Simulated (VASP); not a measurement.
Write the native input for VASP 6.6.1 that does the following.

```
Task                   : single point
Functional             : LDA
Potentials or basis    : VASP PAW LDA potentials, release 64 (Al, N)
Cutoff                 : 600 eV
k mesh                 : 15 × 15 × 8
Occupations            : gaussian, width 0.02 eV
Spin                   : no spin polarisation
Dipole correction      : no
Further INCAR settings : ALGO = Normal; EDIFF = 1e-06; NBANDS = 16
```

The structure of AlN lies in POSCAR:

```
AlN
1.0
    3.0678843075      0.0000000000      0.0000000000
   -1.5339421538      2.6568657461      0.0000000000
    0.0000000000      0.0000000000      4.9018034859
Al N
2 2
Direct
    0.3333333333      0.6666666667     -0.0012292880
    0.6666666667      0.3333333333      0.4987707120
    0.3333333333      0.6666666667      0.3812292880
    0.6666666667      0.3333333333      0.8812292880
```

These files were run (other wordings do the same):

INCAR

```
  ALGO = Normal
  EDIFF = 1E-6
  ENCUT = 600
  GGA = CA
  GGA_COMPAT = F
  ISIF = 2
  ISMEAR = 0
  LASPH = T
  LCHARG = F
  LREAL = F
  LWAVE = F
  NBANDS = 16
  NELM = 120
  PREC = Accurate
  SIGMA = 0.02
```

KPOINTS

```
k-points
0
Gamma
  15 15 8
```

Potentials or basis: VASP PAW LDA potentials, release 64 (Al, N).

Run with:

```bash
$ cat potpaw_LDA.64/Al/POTCAR potpaw_LDA.64/N/POTCAR > POTCAR
$ mpirun -np 1 vasp_std > vasp.out
```

It gave:

| Quantity | Value |
| --- | --- |
| Pressure | 5.4 GPa |
| Band gap on the k mesh | 4.61 eV |

Caveat: the cell stands under pressure.

Run time: 110 s on 1 thread of Intel Xeon 8481C (shared host), peak memory 0.21 GiB.
